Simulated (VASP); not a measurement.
Here is a VASP 6.6.1 calculation.

File INCAR:

```
PREC     = Accurate       # precision mode
ENCUT    = 600            # plane-wave cutoff, eV
EDIFF    = 1E-8           # SCF threshold, eV
ISMEAR   = 0              # smearing method
SIGMA    = 0.01           # smearing width, eV
LREAL    = False          # projectors in reciprocal space
LASPH    = True           # aspherical terms in the spheres
NELM     = 60             # most SCF steps
ALGO     = Normal         # electronic algorithm
ISIF     = 3              # what is computed and relaxed
LWAVE    = False          # write WAVECAR
LCHARG   = False          # write CHGCAR
GGA      = PS             # functional
IBRION   = 6              # ionic algorithm
NFREE    = 2            
POTIM    = 0.015          # step
NSW      = 1              # ionic steps
```

The input KPOINTS:

```
Automatic mesh
0
Gamma
  8 8 6
```

Contents of POSCAR:

```
SiC
1.0
    3.0459745219      0.0000000000      0.0000000000
   -1.5229872609      2.6378913152      0.0000000000
    0.0000000000      0.0000000000      4.9969168690
Si C
2 2
Direct
    0.3333333333      0.6666666667      0.0045956908
    0.6666666667      0.3333333333      0.5045956908
    0.3333333333      0.6666666667      0.3804043092
    0.6666666667      0.3333333333      0.8804043092
```

Potentials or basis: VASP PAW PBE potentials, release 64 (Si, C).

Run with:

```console
$ cat potpaw_PBE.64/Si/POTCAR potpaw_PBE.64/C/POTCAR > POTCAR
$ mpirun -np 1 vasp_std > vasp.out
```

Estimate the Voigt bulk modulus.

249 GPa.

Estimate the highest phonon frequency at Γ, LO-TO splitting left out.

856 cm⁻¹.

Phonon frequencies in cm⁻¹ (negative: imaginary):
| q point | frequencies |
| --- | --- |
| (0.000, 0.000, 0.000) | 0 0 0 252 252 606 788 789 789 818 818 856 |

On the elastic constants: the cell is under a pressure of 7.2 GPa, the mean of the first three numbers on OUTCAR's first "in kB" line. With IBRION = 6, VASP's tables follow a convention in which the nine constants of the upper-left block (C11, C12, …, C33) lack the cell's pressure, while stability, moduli and sound speeds follow from the slopes of stress against strain, which include it. So 7.2 GPa was added to those nine, and the others, such as C44, are unchanged. That makes C11 540 GPa in place of 533, and the Voigt bulk modulus 249 GPa in place of 242.

Caveat: the cell is under stress, which shifts elastic constants; the PAW data sets were made with another functional, which shifts forces and pressure a little.

Time and hardware: the PBEsol elastic-constant run behind this (4 atoms in its input) needed 7.4 min of wall time on one MPI rank of Intel Xeon Platinum 8488C (Sapphire Rapids). The host was shared, so the time is rough.
